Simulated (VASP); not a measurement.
Write the native input for VASP 6.6.1 that does the following.

```
Task                   : relaxation of cell and atoms
Functional             : PBE
Potentials or basis    : VASP PAW PBE potentials, release 64 (Si, Te)
Cutoff                 : 500 eV
k mesh                 : 3 × 3 × 3
Occupations            : gaussian, width 0.2 eV
Spin                   : no spin polarisation
Dipole correction      : no
Further INCAR settings : ALGO = Normal; EDIFF = 1e-07; IBRION = 2; EDIFFG = -0.08; NSW = 36; ISIF = 3
```

The structure of SiTe7 lies in POSCAR:

```
SiTe7
1.0
    0.0000000000      4.9603792800      4.9603792800
    4.9603792800      0.0000000000      4.9603792800
    4.9603792800      4.9603792800      0.0000000000
Si Te
1 7
Direct
    0.0000000000      0.0000000000      0.0000000000
    0.0000000000      0.0000000000      0.5000000000
    0.5000000000      0.0000000000      0.5000000000
    0.0000000000      0.5000000000      0.5000000000
    0.5000000000      0.5000000000      0.0000000000
    0.0000000000      0.5000000000      0.0000000000
    0.5000000000      0.0000000000      0.0000000000
    0.5000000000      0.5000000000      0.5000000000
```

The cell was generated, and may not be a known phase.

One way to write it, as run:

INCAR

```
SYSTEM = SiTe7
  ALGO = Normal
  EDIFF = 1E-7
  EDIFFG = -0.08
  ENCUT = 500
  GGA = PE
  GGA_COMPAT = .False.
  IBRION = 2
  ISIF = 3
  ISMEAR = 0
  LASPH = .True.
  LCHARG = .False.
  LREAL = .False.
  LWAVE = .False.
  NELM = 120
  NELMIN = 4
  NSW = 36
  PREC = Accurate
  SIGMA = 0.2
```

KPOINTS

```
k-points
0
Gamma
  3 3 3
  0 0 0
```

Potentials or basis: VASP PAW PBE potentials, release 64 (Si, Te).

Launch:

```sh
$ cat potpaw_PBE.64/Si/POTCAR potpaw_PBE.64/Te/POTCAR > POTCAR
$ mpirun -np 1 vasp_std > vasp.out
```

It gave:

| Item | Value |
| --- | --- |
| Relaxed volume | 27.39 Å³/atom |
| Relaxed cell | a = 6.767 Å, b = 6.767 Å, c = 6.767 Å, α = 60.00°, β = 60.00°, γ = 60.00° |
| Space group after relaxing (to 0.1 Å) | Fm-3m (No. 225) |
| Energy gained by relaxing | 48.0 meV/atom |
| Ionic steps | 3 |
| Pressure after relaxing | 0.0 GPa |
| Band gap on the k mesh | zero (bands 23 and 24 overlap by 1.90 eV) |

Caveat: the k points lie up to 0.38 Å⁻¹ apart in the final cell, too coarse for converged energies and pressures of a metal; spin-orbit coupling is left out, which moves the levels of the heavy elements.

It took 3.5 min on 1 thread of Intel Xeon 8481C (shared host), peak memory 0.42 GiB.
